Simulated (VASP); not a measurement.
Pb, 2 atoms in the cell. It takes space group Fd-3m (No. 227, cubic). The conventional cell has a = 6.832 Å, b = 6.832 Å, c = 6.832 Å, α = 90.00°, β = 90.00°, γ = 90.00°. Pb (site symmetry -43m) has 4 Pb at 2.96 Å within 3.9 Å. This isn't the form of Pb at room conditions, which is fcc.

* Program: VASP 6.6.1
* Task: single point
* Functional: PBEsol
* Potentials or basis: VASP PAW PBE potentials, release 64 (Pb_d)
* Cutoff: 500 eV
* k mesh: 6 × 6 × 6
* Occupations: fermi-dirac, width 0.1 eV
* Spin: no spin polarisation
* Dipole correction: no
* Further INCAR settings: ALGO = Normal; EDIFF = 1e-06; NBANDS = 21

Potentials or basis: VASP PAW PBE potentials, release 64 (Pb_d).

Command:

```sh
$ cat potpaw_PBE.64/Pb_d/POTCAR > POTCAR
$ mpirun -np 1 vasp_std > vasp.out
```

Hardware: 1 thread of Intel(R) Xeon(R) Processor (Emerald Rapids), with other jobs on the host.

Task: How long does it take, and how much memory?

Result: Run time: 36 s on 1 thread of Intel(R) Xeon(R) Processor (Emerald Rapids), with other jobs on the host, peak memory 0.2 GiB. Counts: scf iterations 12, k points 16.
